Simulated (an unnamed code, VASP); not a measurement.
## One calculation of Sn2GeN2, two programs

```
Sn Ge N
1.0
     3.41071    0.00000    0.00000
    -1.70535    2.95376    0.00000
     0.00000    0.00000    8.84483
Sn Ge N
2 1 2
Direct
  0.33333 0.66667 0.70549
  0.66667 0.33333 0.29451
  0.00000 0.00000 0.00000
  0.66667 0.33333 0.84852
  0.33333 0.66667 0.15148
```

Alike in both runs: functional PBE; k mesh 3 × 3 × 2; occupations gaussian, width 0.15 eV; no spin polarisation.

The unnamed code relaxed the structure, and its values are those at the end. VASP's run is a single point on that final structure, the one shown.

|  | VASP | unnamed code |
| --- | --- | --- |
| version | VASP 6.6.1 | unnamed code |
| potentials or method | VASP PAW PBE potentials, release 64 (Sn_d, Ge_d, N) | scalar-relativistic, plane waves, PAW |
| plane-wave cutoff (eV) | 520 | 420 |
| valence electrons in the cell | 52 | 52 |

|  | VASP | unnamed code | unnamed code less VASP |
| --- | --- | --- | --- |
| gap on the k mesh at the Fermi level (eV) | 0.60 | 0.59 | -0.011 |
| least direct gap on the mesh (eV) | 0.81 | 0.80 | -0.011 |
| pressure (GPa) | 0.2 | 0.1 | -0.05 |
| rms of the force components (eV/Å) | 0.006 | 0.005 | -0.0014 |

The k mesh is coarse, so the values compare programs but aren't converged.

Time and hardware:

- unnamed code: 39 s of wall time on 1 thread of an Intel Xeon Platinum 8259CL (Skylake/Cascade Lake), started by `dft run input.yaml --threads 1 --pin off --max-ram 2560MiB --backend cpu --events-out ev --progress --plain --runs-dir out`.

Each time is that of a single run on a shared host, so it is rough. The unnamed code's time covers its whole relaxation, of 16 steps. The unnamed code was a development build. These times show the scale of the cost.
